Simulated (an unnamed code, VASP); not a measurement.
# Ir: VASP beside the unnamed code

```
CELL_PARAMETERS angstrom
0.00000 2.11186 1.67513
2.11186 0.00000 1.67513
2.11186 2.11186 0.00000
ATOMIC_POSITIONS crystal
Ir 0.00000 0.00000 0.00000
```

Alike in both runs: task single point; functional LDA; k mesh 22 × 22 × 22; occupations gaussian, width 0.15 eV; no spin polarisation.

```csv
,VASP,unnamed code
version,VASP 6.6.1,unnamed code
potentials or method,"VASP PAW LDA potentials, release 64 (Ir_sv_GW), cutoff 500 eV","scalar-relativistic, plane waves, PAW"
valence electrons in the cell,17,17
```

VASP gave:

```
gap on the k mesh at the Fermi level (eV)                     : none
pressure (GPa)                                                : -19.4
traceless stress, the component that is largest in VASP (GPa) : 29.13
```

**Question.** What did the unnamed code give for the same quantities?

**Answer.** gap on the k mesh at the Fermi level (eV): none; pressure (GPa): -17.6; traceless stress, the component that is largest in VASP (GPa): 29.33.

LDA's correlation is that of Perdew and Zunger in VASP and of Perdew and Wang (1992) in the unnamed code. A gap of «none» marks a metal or a gap that the smearing closes.

Spin-orbit coupling is off throughout.

Cost of the runs:

- unnamed code: 11 s of wall time on 1 thread of an Intel Xeon Platinum 8223CL (Skylake/Cascade Lake), started by `dft run input.yaml --threads 1 --pin off --max-ram 2048MiB --backend cpu --events-out ev --progress --plain --runs-dir out`.

Each time is that of a single run on a host shared with other jobs, which can slow it. A run may also have computed things that aren't shown. The unnamed code was a development build.
